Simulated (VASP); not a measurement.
Input of a VASP 6.6.1 run:

File INCAR:

```
PREC = Accurate
ENCUT = 520
EDIFF = 1E-7
ISMEAR = 0
SIGMA = 0.15
LREAL = False
LASPH = True
NELM = 60
ALGO = Normal
ISIF = 2
LWAVE = False
LCHARG = False
GGA = CA
NBANDS = 16
```

KPOINTS

```
regular mesh
0
Gamma
  16 16 16
```

The input POSCAR:

```
ZrS
1.0
    0.0000000000      2.5671447250      2.5671447250
    2.5671447250      0.0000000000      2.5671447250
    2.5671447250      2.5671447250      0.0000000000
Zr S
1 1
Direct
    0.0000000000      0.0000000000      0.0000000000
    0.5000000000      0.5000000000      0.5000000000
```

Potentials or basis: VASP PAW LDA potentials, release 64 (Zr_sv, S).

The run is started by

```console
$ cat potpaw_LDA.64/Zr_sv/POTCAR potpaw_LDA.64/S/POTCAR > POTCAR
$ mpirun -np 1 vasp_std > vasp.out
```

**Question.** Predict the pressure.

**Answer.** 0.2 GPa.

**Question.** Predict the band gap on the k mesh.

**Answer.** Zero (bands 9 and 10 overlap by 3.12 eV).

The LDA single point behind this (2 atoms in its input) took 2 min of wall time on one MPI rank of Intel Xeon Platinum 8259CL (Skylake/Cascade Lake). The host was shared, so the time is rough.
